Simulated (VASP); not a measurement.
Set up this calculation in VASP 6.6.1, as the native input.

| Quantity | Value |
| --- | --- |
| Task | relaxation of cell and atoms |
| Functional | LDA |
| Potentials or basis | VASP PAW LDA potentials, release 64 (Ti_sv) |
| Cutoff | 500 eV |
| k mesh | 9 × 9 × 5 |
| Occupations | fermi-dirac, width 0.1 eV |
| Spin | no spin polarisation |
| Target pressure | 10 GPa |
| Dipole correction | no |
| Further INCAR settings | ALGO = Normal; EDIFF = 1e-07; IBRION = 2; EDIFFG = -0.01; NSW = 80; ISIF = 3 |

The structure of Ti lies in POSCAR:

```
Ti
1.0
    2.9500000000      0.0000000000      0.0000000000
   -1.4750000000      2.5547749400      0.0000000000
    0.0000000000      0.0000000000      4.6800000000
Ti
2
Direct
    0.3333333300      0.6666666700      0.2500000000
    0.6666666700      0.3333333300      0.7500000000
```

One way to write it, as run:

INCAR

```
ALGO = Normal ; EDIFF = 1E-7
EDIFFG = -0.01 ; ENCUT = 500
GGA_COMPAT = F ; IBRION = 2
ISIF = 3 ; ISMEAR = -1
LASPH = T ; LCHARG = F
LREAL = F ; LWAVE = F
NELM = 120 ; NELMIN = 4
NSW = 80 ; PREC = Accurate
PSTRESS = 100.0 ; SIGMA = 0.1
```

KPOINTS

```
k-points
0
Gamma
  9 9 5
```

Potentials or basis: VASP PAW LDA potentials, release 64 (Ti_sv).

Run with:

```console
$ cat potpaw_LDA.64/Ti_sv/POTCAR > POTCAR
$ mpirun -np 1 vasp_std > vasp.out
```

Results of the run:

```
Relaxed volume                                             : 15.00 Å³/atom
Relaxed cell                                               : a = 2.793 Å, b = 2.793 Å, c = 4.440 Å, α = 90.00°, β = 90.00°, γ = 120.00°
Space group after relaxing (to 0.1 Å)                      : P6_3/mmc (No. 194)
Energy change on relaxing (the run minimises the enthalpy) : -18.4 meV/atom
Ionic steps                                                : 8
Pressure after relaxing                                    : 10.0 GPa
Band gap on the k mesh                                     : zero (bands 12 and 13 overlap by 1.10 eV)
```

Caveat: the cell is relaxed towards a set pressure, so the run minimises the enthalpy, not the energy.

Run time: 2.3 min on 1 thread of AMD EPYC 7R43 64-Core Processor (Zen 3), with other jobs on the host, peak memory 0.12 GiB.
